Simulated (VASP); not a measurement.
# MgS (Fm-3m) in VASP: notebook

Aim: see how the results for MgS move with the level of theory and the settings. Levels: PBE, LDA. Tasks: single point.

Program: VASP 6.6.1. These are calculated values, not measurements. Logs are shortened: lines on timing, memory, paths and dates and some standing lists are left out, and cuts for length are marked.

### 1 The cell of the first run

Symmetry: Fm-3m, No. 225, cubic system. Conventional cell: a = 5.203 Å, b = 5.203 Å, c = 5.203 Å, α = 90.00°, β = 90.00°, γ = 90.00°. Within 3.4 Å of Mg (site symmetry m-3m) lie 6 S at 2.60 Å. S (site symmetry m-3m) has 6 Mg at 2.60 Å within 3.4 Å.

### 2 Single point, PBE

Contents of INCAR:

```
PREC = Accurate
ENCUT = 600
EDIFF = 1E-6
ISMEAR = 0
SIGMA = 0.01
LREAL = False
LASPH = True
NELM = 120
ALGO = Normal
ISIF = 2
LWAVE = False
LCHARG = False
GGA = PE
NBANDS = 11
GGA_COMPAT = False
```

Contents of KPOINTS:

```
regular mesh
0
Gamma
  14 14 14
```

Contents of POSCAR:

```
MgS
1.0
    0.0000000000      2.6015179369      2.6015179369
    2.6015179369      0.0000000000      2.6015179369
    2.6015179369      2.6015179369      0.0000000000
Mg S
1 1
Direct
    0.0000000000      0.0000000000      0.0000000000
    0.5000000000      0.5000000000      0.5000000000
```

Potentials or basis: VASP PAW PBE potentials, release 64 (Mg, S).

On the command line:

```bash
$ cat potpaw_PBE.64/Mg/POTCAR potpaw_PBE.64/S/POTCAR > POTCAR
$ mpirun -np 1 vasp_std > vasp.out
```

OUTCAR:

```text
PREC = Accurate
   ENCUT = 600
   EDIFF = 1E-6
   ISMEAR = 0
   LREAL = False
   LASPH = True
   NELM = 120
   ISIF = 2
   GGA = PE

 ion  position               nearest neighbor table
   1  0.000  0.000  0.000-   2 2.60   2 2.60   2 2.60   2 2.60   2 2.60   2 2.60
   2  0.500  0.500  0.500-   1 2.60   1 2.60   1 2.60   1 2.60   1 2.60   1 2.60

  LATTYP: Found a face centered cubic cell.
 ALAT       =     5.2030358738

  Lattice vectors:

 A1 = (   0.0000000000,   2.6015179369,   2.6015179369)
 A2 = (   2.6015179369,   0.0000000000,   2.6015179369)
 A3 = (   2.6015179369,   2.6015179369,   0.0000000000)

Analysis of symmetry for initial positions (statically):
=====================================================================
 Subroutine PRICEL returns:
 Original cell was already a primitive cell.

 Routine SETGRP: Setting up the symmetry group for a
 face centered cubic supercell.

 Subroutine GETGRP returns: Found 48 space group operations
 (whereof 48 operations were pure point group operations)
 out of a pool of 48 trial point group operations.

The static configuration has the point symmetry O_h .

Analysis of symmetry for dynamics (positions and initial velocities):
=====================================================================
 Subroutine PRICEL returns:
 Original cell was already a primitive cell.

 Routine SETGRP: Setting up the symmetry group for a
 face centered cubic supercell.

 Subroutine GETGRP returns: Found 48 space group operations
 (whereof 48 operations were pure point group operations)
 out of a pool of 48 trial point group operations.

The dynamic configuration has the point symmetry O_h .

 Subroutine INISYM returns: Found 48 space group operations
 (whereof 48 operations are pure point group operations),
 and found     1 'primitive' translations

----------------------------------------------------------------------------------------

                                     Primitive cell

  volume of cell :      35.2136

  direct lattice vectors                    reciprocal lattice vectors
     0.000000000  2.601517937  2.601517937    -0.192195484  0.192195484  0.192195484
     2.601517937  0.000000000  2.601517937     0.192195484 -0.192195484  0.192195484
     2.601517937  2.601517937  0.000000000     0.192195484  0.192195484 -0.192195484

  length of vectors
     3.679101949  3.679101949  3.679101949     0.332892344  0.332892344  0.332892344

  position of ions in fractional coordinates (direct lattice)
     0.000000000  0.000000000  0.000000000
     0.500000000  0.500000000  0.500000000

  ion indices of the primitive-cell ions
   primitive index   ion index
                 1           1
[... 85 lines left out ...]
   NUPDOWN=      -1.0000    fix difference up-down
   EMIN   =  10.00;   EMAX   =-10.00  energy-range for DOS
   EFERMI =   0.00;   METHOD = LEGACY
   ISMEAR =     0;   SIGMA  =   0.01  broadening in eV -4-tet -1-fermi 0-gaus
   EFERMI_NEDOS =   21; number of points for ismear=-14 and -15
   IALGO  =     38    algorithm
   IMIX   =      4    mixing-type and parameters
     AMIX     =   0.40;   BMIX     =  1.00
     AMIX_MAG =   1.60;   BMIX_MAG =  1.00
  volume/ion in A,a.u.               =      17.61       118.82
  Fermi-wavevector in a.u.,A,eV,Ry     =   0.998929  1.887702 13.576701  0.997859
  Thomas-Fermi vector in A             =   2.131185
   LORBIT       =      0    0 simple, 1 ext, 2 COOP (PROOUT), +10 PAW based schemes
   GGA     = PE    functional components
   LHFCALC =     F    Hartree Fock is set to
   AEXX    =    0.0000 exact exchange contribution
   IVDW    =     0    specifies the selected vdW correction
   LEPSILON=     F    determine dielectric tensor
   LRPA    =     F    only Hartree local field effects (RPA)
 non-spin polarized calculation
 Gauss-broadening in eV      SIGMA  =   0.01
  energy-cutoff  :      600.00
  volume of cell :       35.21
 maximum number of plane-waves:      1211
 NGX is ok and might be reduce to    30
   NGX = 15   NGY = 15   NGZ = 15

 number of electron       7.9999999 magnetization

 Free energy of the ion-electron system (eV)
  ---------------------------------------------------
  ext. energy  EPLUGINS =         0.00000000
  ---------------------------------------------------
  free energy    TOTEN  =        -8.50242464 eV

  energy without entropy =       -8.50242464  energy(sigma->0) =       -8.50242464

 E-fermi :   3.8081     XC(G=0):  -9.6890

 val. band max:        3.7260588455   @ k =   0.0000   0.0000   0.0000
 cond. band min:       6.5021185242   @ k =   0.5000   0.5000   0.0000
 fundamental gap:      2.7760596786
 Fermi energy:         3.8081181384

 k-point     1 :       0.0000    0.0000    0.0000
  band No.  band energies     occupation
      1      -8.9414      2.00000
      2       3.7261      2.00000
      3       3.7261      2.00000
      4       3.7261      2.00000
      5       7.4377      0.00000
      6      11.6806      0.00000
      7      11.6806      0.00000
      8      11.6806      0.00000
      9      14.0758      0.00000
     10      14.0758      0.00000
     11      16.2652      0.00000
[... 309 lines left out ...]
 k-point    24 :       0.2857    0.1429    0.0000
  band No.  band energies     occupation
      1      -8.2781      2.00000
      2       1.0247      2.00000
      3       2.9941      2.00000
      4       2.9967      2.00000
      5       9.2228      0.00000
      6      10.4620      0.00000
      7      11.0314      0.00000
      8      12.5572      0.00000
      9      14.0046      0.00000
     10      15.2446      0.00000
     11      17.2104      0.00000

 [... further k-points ...]

------------------------ aborting loop because EDIFF is reached ----------------------------------------

  FORCE on cell =-STRESS in cart. coord.  units (eV):
  Direction    XX          YY          ZZ          XY          YZ          ZX
  --------------------------------------------------------------------------------------
  -------------------------------------------------------------------------------------
  Total        0.1965521      0.1965521      0.1965521      0.0000000     -0.0000000      0.0000000
  in kB        8.9428872      8.9428872      8.9428872      0.0000000     -0.0000000      0.0000000
  external PRESSURE =       8.9428872 kB  Pullay stress =       0.0000000 kB

 VOLUME and BASIS-vectors are now :
 -----------------------------------------------------------------------------
  energy-cutoff  :      600.00
  volume of cell :       35.21
      direct lattice vectors                 reciprocal lattice vectors
     0.000000000  2.601517937  2.601517937    -0.192195484  0.192195484  0.192195484
     2.601517937  0.000000000  2.601517937     0.192195484 -0.192195484  0.192195484
     2.601517937  2.601517937  0.000000000     0.192195484  0.192195484 -0.192195484

 POSITION                                       TOTAL-FORCE (eV/Angst)
 -----------------------------------------------------------------------------------
      0.00000      0.00000      0.00000        -0.000000      0.000000      0.000000
      2.60152      2.60152      2.60152         0.000000     -0.000000     -0.000000
 -----------------------------------------------------------------------------------
    total drift:                               -0.000000     -0.000000      0.000000

  FREE ENERGIE OF THE ION-ELECTRON SYSTEM (eV)
  ---------------------------------------------------
  free  energy   TOTEN  =        -8.5024246430 eV

  energy  without entropy=       -8.5024246430  energy(sigma->0) =       -8.50242464
```

OSZICAR:

```text
N       E                     dE             d eps       ncg     rms          rms(c)
DAV:   1     0.250664762265E+02    0.25066E+02   -0.39433E+03  2344   0.676E+02
DAV:   2    -0.725500005664E+01   -0.32321E+02   -0.30274E+02  2912   0.104E+02
DAV:   3    -0.889740572247E+01   -0.16424E+01   -0.16394E+01  2805   0.253E+01
DAV:   4    -0.890783561158E+01   -0.10430E-01   -0.10429E-01  2697   0.238E+00
DAV:   5    -0.890792228846E+01   -0.86677E-04   -0.86676E-04  2874   0.220E-01    0.441E+00
DAV:   6    -0.854269546514E+01    0.36523E+00   -0.78878E-01  2594   0.350E+00    0.344E+00
DAV:   7    -0.850260907991E+01    0.40086E-01   -0.21710E-01  2734   0.202E+00    0.227E+00
DAV:   8    -0.850270767117E+01   -0.98591E-04   -0.14798E-02  2510   0.741E-01    0.998E-01
DAV:   9    -0.850241218392E+01    0.29549E-03   -0.80448E-04  2582   0.164E-01    0.350E-01
DAV:  10    -0.850242816188E+01   -0.15978E-04   -0.23457E-04  2716   0.705E-02    0.436E-02
DAV:  11    -0.850242477388E+01    0.33880E-05   -0.21202E-05  2705   0.202E-02    0.211E-02
DAV:  12    -0.850242464298E+01    0.13089E-06   -0.75003E-07  1760   0.542E-03
   1 F= -.85024246E+01 E0= -.85024246E+01  d E =-.351462E-34
```

stdout:

```text
POSCAR found type information on POSCAR MgS
 POSCAR found :  2 types and       2 ions
 scaLAPACK will be used
 LDA part: xc-table for (Slater+PW92), standard interpolation
 POSCAR, INCAR and KPOINTS ok, starting setup
 FFT: planning ... GRIDC
 FFT: planning ... GRID_SOFT
 FFT: planning ... GRID
 WAVECAR not read
 entering main loop
```

Run time: 49 s. Hardware: 1 thread of Intel Xeon (Emerald Rapids), shared host; peak memory 0.2 GiB.

Results:

```
Free energy            : -8.5024 eV
Pressure               : 0.9 GPa
Band gap on the k mesh : 2.78 eV (least direct gap 3.71 eV)
```

Levels at points of the mesh, in eV from the valence-band top:
| k point | band 1 | band 2 | band 3 | band 4 | band 5 | band 6 | band 7 | band 8 | band 9 |
| --- | --- | --- | --- | --- | --- | --- | --- | --- | --- |
| (0.00, 0.00, 0.00) | -12.67 | 0.00 | 0.00 | 0.00 | 3.71 | 7.95 | 7.95 | 7.95 | 10.35 |
| (0.50, 0.00, 0.00) | -11.36 | -4.83 | -0.59 | -0.59 | 4.55 | 6.91 | 6.91 | 10.12 | 12.16 |
| (0.50, 0.50, 0.00) | -10.99 | -4.19 | -1.68 | -1.68 | 2.78 | 4.40 | 12.01 | 12.82 | 13.37 |

A k mesh can miss the band edges.

### 3 Single point, PBE

Contents of INCAR:

```
ALGO = Normal
EDIFF = 1E-6
ENCUT = 600
GGA = PE
GGA_COMPAT = False
ISIF = 2
ISMEAR = 0
LASPH = True
LCHARG = False
LREAL = False
LWAVE = False
NBANDS = 11
NELM = 120
PREC = Accurate
SIGMA = 0.01
```

Contents of KPOINTS:

```
k-points
0
Gamma
  16 16 16
```

POSCAR is that of step 2.

Potentials or basis: VASP PAW PBE potentials, release 64 (Mg, S).

On the command line:

```bash
$ cat potpaw_PBE.64/Mg/POTCAR potpaw_PBE.64/S/POTCAR > POTCAR
$ mpirun -np 1 vasp_std > vasp.out
```

Wall time 50 s (1 thread of Intel Xeon 8481C, shared host); peak memory 0.22 GiB.

The run converged. Its results:

```
Free energy            : -8.5024 eV
Pressure               : 0.9 GPa
Band gap on the k mesh : 2.78 eV (least direct gap 3.71 eV)
```

Levels at points of the mesh, in eV from the valence-band top:
| k point | band 1 | band 2 | band 3 | band 4 | band 5 | band 6 | band 7 | band 8 |
| --- | --- | --- | --- | --- | --- | --- | --- | --- |
| (0.00, 0.00, 0.00) | -12.67 | 0.00 | 0.00 | 0.00 | 3.71 | 7.95 | 7.95 | 7.95 |
| (0.50, 0.00, 0.00) | -11.36 | -4.83 | -0.59 | -0.59 | 4.55 | 6.91 | 6.91 | 10.12 |
| (0.50, 0.50, 0.00) | -10.99 | -4.19 | -1.68 | -1.68 | 2.78 | 4.40 | 12.01 | 12.82 |

A k mesh can miss the band edges.

### 4 Single point, LDA

Contents of INCAR:

```
  PREC = Accurate
  ENCUT = 600
  EDIFF = 1E-6
  ISMEAR = 0
  SIGMA = 0.01
  LREAL = F
  LASPH = T
  NELM = 120
  ALGO = Normal
  ISIF = 2
  LWAVE = F
  LCHARG = T
  LELF = T
  LVHAR = T
  NBANDS = 11
  GGA_COMPAT = F
```

Contents of KPOINTS:

```
Automatic mesh
0
Gamma
  4 4 4
```

POSCAR is that of step 3.

Potentials or basis: VASP PAW LDA potentials, release 64 (Mg, S).

On the command line:

```bash
$ cat potpaw_LDA.64/Mg/POTCAR potpaw_LDA.64/S/POTCAR > POTCAR
$ mpirun -np 1 vasp_std > vasp.out
```

OUTCAR:

```text
PREC = Accurate
   ENCUT = 600
   EDIFF = 1E-6
   ISMEAR = 0
   LREAL = F
   LASPH = T
   NELM = 120
   ISIF = 2

 ion  position               nearest neighbor table
   1  0.000  0.000  0.000-   2 2.60   2 2.60   2 2.60   2 2.60   2 2.60   2 2.60
   2  0.500  0.500  0.500-   1 2.60   1 2.60   1 2.60   1 2.60   1 2.60   1 2.60

  LATTYP: Found a face centered cubic cell.
 ALAT       =     5.2030358738

  Lattice vectors:

 A1 = (   0.0000000000,   2.6015179369,   2.6015179369)
 A2 = (   2.6015179369,   0.0000000000,   2.6015179369)
 A3 = (   2.6015179369,   2.6015179369,   0.0000000000)

Analysis of symmetry for initial positions (statically):
=====================================================================
 Subroutine PRICEL returns:
 Original cell was already a primitive cell.

 Routine SETGRP: Setting up the symmetry group for a
 face centered cubic supercell.

 Subroutine GETGRP returns: Found 48 space group operations
 (whereof 48 operations were pure point group operations)
 out of a pool of 48 trial point group operations.

The static configuration has the point symmetry O_h .

[... 152 lines left out ...]
  band No.  band energies     occupation
      1      -9.0311      2.00000
      2       3.6128      2.00000
      3       3.6128      2.00000
      4       3.6128      2.00000
      5       7.0888      0.00000
      6      11.4265      0.00000
      7      11.4265      0.00000
      8      11.4265      0.00000
      9      13.8582      0.00000
     10      13.8582      0.00000
     11      15.9380      0.00000
[... 85 lines left out ...]
 k-point     8 :      -0.2500    0.5000    0.2500
  band No.  band energies     occupation
      1      -7.2631      2.00000
      2       0.3205      2.00000
      3       0.3205      2.00000
      4       1.1835      2.00000
      5       8.6724      0.00000
      6      11.4346      0.00000
      7      11.4346      0.00000
      8      11.4549      0.00000
      9      17.6628      0.00000
     10      17.6628      0.00000
     11      19.1555      0.00000

------------------------ aborting loop because EDIFF is reached ----------------------------------------

  FORCE on cell =-STRESS in cart. coord.  units (eV):
  Direction    XX          YY          ZZ          XY          YZ          ZX
  --------------------------------------------------------------------------------------
  -------------------------------------------------------------------------------------
  Total       -0.7540528     -0.7540528     -0.7540528     -0.0000000     -0.0000000      0.0000000
  in kB      -34.3085091    -34.3085091    -34.3085091     -0.0000000     -0.0000000      0.0000000
  external PRESSURE =     -34.3085091 kB  Pullay stress =       0.0000000 kB

 VOLUME and BASIS-vectors are now :
 -----------------------------------------------------------------------------
  energy-cutoff  :      600.00
  volume of cell :       35.21
      direct lattice vectors                 reciprocal lattice vectors
     0.000000000  2.601517937  2.601517937    -0.192195484  0.192195484  0.192195484
     2.601517937  0.000000000  2.601517937     0.192195484 -0.192195484  0.192195484
     2.601517937  2.601517937  0.000000000     0.192195484  0.192195484 -0.192195484

 POSITION                                       TOTAL-FORCE (eV/Angst)
 -----------------------------------------------------------------------------------
      0.00000      0.00000      0.00000         0.000000     -0.000000      0.000000
      2.60152      2.60152      2.60152        -0.000000      0.000000      0.000000
 -----------------------------------------------------------------------------------
    total drift:                               -0.000000     -0.000000      0.000000

  FREE ENERGIE OF THE ION-ELECTRON SYSTEM (eV)
  ---------------------------------------------------
  free  energy   TOTEN  =        -9.5191089392 eV

  energy  without entropy=       -9.5191089392  energy(sigma->0) =       -9.51910894
```

It took 7.8 s on 1 thread of Intel Xeon 8481C, shared host; peak memory 0.14 GiB.

What came out:

- Free energy: -9.5191 eV
- Pressure: -3.4 GPa
- Band gap on the k mesh: 2.53 eV (least direct gap 3.48 eV)

Caveat: the k points lie up to 0.52 Å⁻¹ apart. A k mesh can miss the band edges.

### 5 Overview

```csv
level,potentials or basis,k mesh,gap on the mesh (eV),pressure (GPa)
PBE,"VASP PAW PBE potentials, release 64 (Mg, S)",14 × 14 × 14,2.78,0.9
PBE,"VASP PAW PBE potentials, release 64 (Mg, S)",16 × 16 × 16,2.78,0.9
LDA,"VASP PAW LDA potentials, release 64 (Mg, S)",4 × 4 × 4,2.53,-3.4
```

Alike in all rows: task single point; no spin polarisation; cell as given; cutoff (eV) 600; smearing gaussian 0.01 eV.

Caveats: some runs use coarse meshes.

Total energies depend on the potentials used, so only differences within one code and one set of settings carry meaning.
